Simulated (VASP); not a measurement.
GaWS2N (an interface model): single point with PBEsol+D4

GaWS2N (an interface model):

```
S W Ga N
1.0
     3.15418    0.00000    0.00000
    -1.57709    2.73160    0.00000
     0.00000    0.00000   21.34000
S W Ga N
2 1 1 1
Direct
  0.66667 0.33333 0.35555
  0.66667 0.33333 0.50197
  0.33333 0.66667 0.42870
  0.00000 0.00000 0.64225
  0.33333 0.66667 0.64369
```

```json
{
  "Program": "VASP 6.6.1",
  "Task": "single point",
  "Functional": "PBEsol",
  "Dispersion": "D4",
  "Potentials or basis": "VASP PAW PBE potentials, release 64 (S, W_sv, Ga_d, N)",
  "Cutoff": "520 eV",
  "k mesh": "12 × 12 × 1",
  "Occupations": "gaussian, width 0.04 eV",
  "Spin": "no spin polarisation"
}
```

```
Largest force              : 0.017 eV/Å
Band gap on the k mesh     : 1.74 eV
Dispersion energy per atom : -0.183 eV
```

Forces on the atoms (eV/Å):
```
S    0.000  0.000 -0.017
S    0.000  0.000  0.017
W    0.000  0.000 -0.003
Ga   0.000  0.000  0.007
N    0.000  0.000 -0.004
```

Levels at points of the mesh, in eV from the valence-band top:
```
           k point  band 20  band 21  band 22  band 23  band 24  band 25
(0.00, 0.00, 0.00)    -0.15    -0.15    -0.15     2.80     2.80     2.99
(0.50, 0.00, 0.00)    -1.38    -1.14    -0.40     2.81     3.18     3.91
```

Wall time 3.6 min on 1 thread of Intel Xeon 8481C (shared host), peak memory 0.37 GiB.

Caveat: the PAW data sets were made with another functional, which shifts forces and pressure a little; spin-orbit coupling is left out, which moves the levels of the heavy elements.
